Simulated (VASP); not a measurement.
Runs of VASP 6.6.1 on Sn. The structure is that of space group Fd-3m (No. 227), or close to it. The cells are those of the table. This isn't the form of Sn at room conditions, which is tetragonal (white tin).

| task | cell | gap on the mesh (eV) | pressure (GPa) |
| --- | --- | --- | --- |
| single point | a = 4.348 Å, angles 60.0°, 2 atoms | - | 10.1 |
| single point | a = 4.445 Å, angles 60.0°, 2 atoms | none | (a) |
| relaxation of cell and atoms | relaxed to 20 GPa from a = 4.575 Å, angles 60.0°, 2 atoms | - | 20.0 |
| relaxation of cell and atoms | relaxed to 10 GPa from a = 4.575 Å, angles 60.0°, 2 atoms | - | 10.0 |
| relaxation of cell and atoms | relaxed from a = 4.575 Å, angles 60.0°, 2 atoms | none | 0.0 |

Alike in all rows: level LDA; potentials or basis VASP PAW LDA potentials, release 64 (Sn_d); no spin polarisation; k mesh 6 × 6 × 6; cutoff (eV) 500; smearing gaussian 0.05 eV.

Task: Fill in the values left out.

Result: (a) 5.1.

Caveats: spin-orbit coupling is left out, which moves the levels of the heavy elements; the cell stands under pressure (at least some runs); the cell is relaxed towards a set pressure, so the run minimises the enthalpy, not the energy (at least some runs).

A k mesh can miss the band edges, and the runs leave out spin-orbit coupling on Sn.

A gap of «none» marks levels without a gap at the run's occupations.

Wall time of the runs with 2 atoms in the input: LDA single point (2 runs), 8.4 to 8.9 s each; LDA cell relaxation (3 runs), 20 s to 2.2 min each. They ran on one MPI rank of Intel Xeon (Emerald Rapids) or Intel Xeon 8481C. Launch command: `mpirun -np 1 vasp_std > vasp.out`. Each time covers all that its run computed. The hosts were shared with other jobs.
